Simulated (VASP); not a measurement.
Wanted: the native input for a VASP 6.6.1 run.

| Item | Value |
| --- | --- |
| Task | single point |
| Functional | r2SCAN |
| Potentials or basis | VASP PAW PBE potentials, release 64 (Os, Br, I) |
| Cutoff | 520 eV |
| k mesh | 12 × 12 × 1 |
| Occupations | gaussian, width 0.01 eV |
| Spin | no spin polarisation |
| Dipole correction | yes |
| Further INCAR settings | ALGO = Normal; EDIFF = 1e-07; NBANDS = 18 |

The system is OsIBr, a slab with vacuum.

```
Os Br I
1.0
     3.75332    0.00000    0.00000
    -1.87666    3.25047    0.00000
     0.00000    0.00000   30.91191
Os Br I
1 1 1
Direct
  0.33333 0.66667 0.28452
  0.66667 0.33333 0.34688
  0.66667 0.33333 0.24206
```

One way to write it, as run:

POSCAR

```
OsIBr
1.0
    3.7533212190      0.0000000000      0.0000000000
   -1.8766606095      3.2504715242      0.0000000000
    0.0000000000      0.0000000000     30.9119133568
Os Br I
1 1 1
Direct
    0.3333333333      0.6666666667      0.2845175089
    0.6666666667      0.3333333333      0.3468768943
    0.6666666667      0.3333333333      0.2420552500
```

INCAR.step1

```
SYSTEM = OsIBr
PREC = Accurate
ENCUT = 520
ISMEAR = 0
SIGMA = 0.01
LREAL = .FALSE.
LASPH = .TRUE.
NELM = 60
LDIPOL = .TRUE.
IDIPOL = 3
DIPOL = 0.5 0.5 0.291
NBANDS = 18
GGA = PE
ALGO = Normal
EDIFF = 1E-4
LWAVE = .TRUE.
LCHARG = .FALSE.
```

INCAR.step2

```
SYSTEM = OsIBr
PREC = Accurate
ENCUT = 520
EDIFF = 1E-7
ISMEAR = 0
SIGMA = 0.01
LREAL = .FALSE.
LASPH = .TRUE.
NELM = 60
ALGO = Normal
ISIF = 2
LWAVE = .FALSE.
LCHARG = .FALSE.
LDIPOL = .TRUE.
IDIPOL = 3
DIPOL = 0.5 0.5 0.291
METAGGA = R2SCAN
LMIXTAU = .TRUE.
NBANDS = 18
ISTART = 1
```

KPOINTS

```
regular mesh
0
G
  12 12 1
  0 0 0
```

Potentials or basis: VASP PAW PBE potentials, release 64 (Os, Br, I).

Run with:

```sh
$ cat potpaw_PBE.64/Os/POTCAR potpaw_PBE.64/Br/POTCAR potpaw_PBE.64/I/POTCAR > POTCAR
$ cp INCAR.step1 INCAR
$ mpirun -np 1 vasp_std > vasp.out
$ cp INCAR.step2 INCAR
$ mpirun -np 1 vasp_std > vasp.out
```

Results of the run:

| Item | Value |
| --- | --- |
| Largest force | 0.009 eV/Å |
| Band gap on the k mesh | 0.86 eV (least direct gap 1.02 eV) |

Caveat: the PAW data sets were made with another functional, which shifts forces and pressure a little; spin-orbit coupling is left out, which moves the levels of the heavy elements.

Wall time 24 min on 1 thread of Oxide Virtual Turin-like Processor (shared host), peak memory 0.57 GiB.
